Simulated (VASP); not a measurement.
A run of VASP 6.6.1 is set up as follows.

File INCAR:

```
PREC     = Accurate       # precision mode
ENCUT    = 600            # plane-wave cutoff, eV
EDIFF    = 1E-7           # SCF threshold, eV
ISMEAR   = 0              # smearing method
SIGMA    = 0.1            # smearing width, eV
LREAL    = False          # projectors in reciprocal space
LASPH    = True           # aspherical terms in the spheres
NELM     = 200            # most SCF steps
ALGO     = Normal         # electronic algorithm
ISIF     = 3              # what is computed and relaxed
LWAVE    = False          # write WAVECAR
LCHARG   = False          # write CHGCAR
GGA      = PE             # functional
IBRION   = 2              # ionic algorithm
NSW      = 90             # ionic steps
EDIFFG   = -0.04          # ionic threshold
GGA_COMPAT= False        
NELMIN   = 4            
LMAXMIX  = 6              # l up to which the mixer works
```

File KPOINTS:

```
regular mesh
0
Gamma
  6 6 6
```

File POSCAR:

```
HoO
1.0
    3.2471170357      0.0000000000      0.0000000000
   -1.6235585179      2.8120858420      0.0000000000
    0.0000000000      0.0000000000      3.0965593402
Ho O
1 1
Direct
    0.0000000000      0.0000000000      0.0000000000
    0.6666666667      0.3333333333      0.5000000000
```

Potentials or basis: VASP PAW PBE potentials, release 64 (Ho_3, O), 4f in core.

Launch:

```bash
$ cat potpaw_PBE.64/Ho_3/POTCAR potpaw_PBE.64/O/POTCAR > POTCAR
$ mpirun -np 1 vasp_std > vasp.out
```

Task: What does it give for the relaxed volume?

Result: 14.20 Å³/atom.

Task: What does it give for the band gap on the k mesh?

Result: Zero (an odd number of electrons rules out a gap without spin polarisation).

Task: Estimate the relaxed cell.

Result: a = 3.259 Å, b = 3.259 Å, c = 3.088 Å, α = 90.00°, β = 90.00°, γ = 120.00°.

Task: Estimate the space group after relaxing (to 0.1 Å).

Result: P-6m2 (No. 187).

Final structure:
```yaml
crystal:
  lattice:
    - [3.25902, 0.00000, 0.00000]
    - [-1.62951, 2.82240, 0.00000]
    - [0.00000, 0.00000, 3.08799]
  atoms:
    - { symbol: Ho, position: [0.00000, 0.00000, 0.00000] }
    - { symbol: O, position: [0.66667, 0.33333, 0.50000] }
```

Caveat: the k points lie up to 0.37 Å⁻¹ apart in the final cell, too coarse for converged energies and pressures of a metal; spin-orbit coupling is left out, which moves the levels of the heavy elements; the 4f electrons are frozen in the core, so they carry no moment and show no levels; an odd number of electrons without spin polarisation forces a metal; a magnetic or distorted state may lie lower; the run has no spin polarisation. With open d or f shells a metallic result of PBE can be an artefact of self-interaction; +U or a hybrid may open a gap.

Time and hardware: the PBE cell relaxation behind this (2 atoms in its input) took 11 s of wall time on one MPI rank of Intel Xeon 6975P-C (Granite Rapids). The host was shared with other jobs, which can slow a run.
